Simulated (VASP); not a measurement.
CdI2: single point with r2SCAN

CdI2:

```
Cd I
1.0
     4.31359    0.00000    0.00000
    -2.15679    3.73567    0.00000
     0.00000    0.00000    6.97146
Cd I
1 2
Direct
  0.00000 0.00000 0.00000
  0.33333 0.66667 0.24920
  0.66667 0.33333 0.75080
```

```yaml
Program: VASP 6.6.1
Task: single point
Functional: r2SCAN
Potentials_or_basis: VASP PAW PBE potentials, release 64 (Cd, I)
Cutoff: 550 eV
k_mesh: 6 × 6 × 4
Occupations: gaussian, width 0.05 eV
Spin: non-collinear spin, zero start, spin-orbit coupling
Starting_moments: "[[0.0, 0.0, 0.0], [0.0, 0.0, 0.0], [0.0, 0.0, 0.0]] μB"
```

```yaml
Pressure: -0.4 GPa
Largest_force: 0.174 eV/Å
Net_moment: 0.00 μB per cell
Valence_electrons_inside_the_program's_atomic_spheres: Cd 10.16; I 4.34
```

Forces on the atoms (eV/Å):
```
Cd   0.000  0.000  0.000
I    0.000  0.000 -0.174
I    0.000  0.000  0.174
```

Stress tensor (GPa, compression positive):
```
-0.46  0.00  0.00
 0.00 -0.46  0.00
 0.00  0.00 -0.33
```

Moments on the atoms (μB; x, y, z):
```
Cd  0.00 0.00 0.00
I   0.00 0.00 0.00
I   0.00 0.00 0.00
```

Run time: 18 min on 1 thread of Intel(R) Xeon(R) Platinum 8259CL CPU @ 2.50GHz (Skylake/Cascade Lake), with other jobs on the host, peak memory 0.72 GiB.

Caveat: the PAW data sets were made with another functional, which shifts forces and pressure a little.
